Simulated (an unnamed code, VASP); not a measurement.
# As: VASP beside the unnamed code

```
CELL_PARAMETERS angstrom
1.86713 1.07799 3.46237
-1.86713 1.07799 3.46237
0.00000 -2.15598 3.46237
ATOMIC_POSITIONS crystal
As 0.22754 0.22754 0.22754
As 0.77246 0.77246 0.77246
```

Change from the starting cell: volume scaled by 0.98, PAW files.

Alike in both runs: task electric field gradients; functional PBE; k mesh 13 × 13 × 13; occupations fermi-dirac, width 0.05 eV; no spin polarisation.

```csv
,VASP,unnamed code
version,VASP 6.6.1,unnamed code
potentials or method,"VASP PAW PBE potentials, release 64 (As_d)","PAW with the unnamed code's default frozen-core files, scalar-relativistic"
plane-wave cutoff (eV),400,420
valence electrons in the cell,30,30
```

```tsv
	VASP	unnamed code	unnamed code less VASP
rms of the force components (eV/Å)	0.218	0.211	-0.0068
size of Vzz on the site where it differs most (V/Å²)	49.3	51.8	+2.44
```

Atom by atom the forces differ by 0.007 eV/Å (rms over components).

Run times:

|  | VASP | unnamed code |
| --- | --- | --- |
| wall time | not given | 8 s |
| run on | 1 core | 1 thread |
| processor | Intel Xeon 6975P-C (Granite Rapids) | not recorded |
| launch command | `mpirun -np 1 vasp_std > vasp.out` | `dft run input.yaml --threads 1 --pin off --max-ram 2048MiB --backend cpu --events-out ev --progress --plain --runs-dir out` |

Each time is that of a single run on a host shared with other jobs, which can slow it. A time includes anything else that the run computed. The unnamed code was a development build.
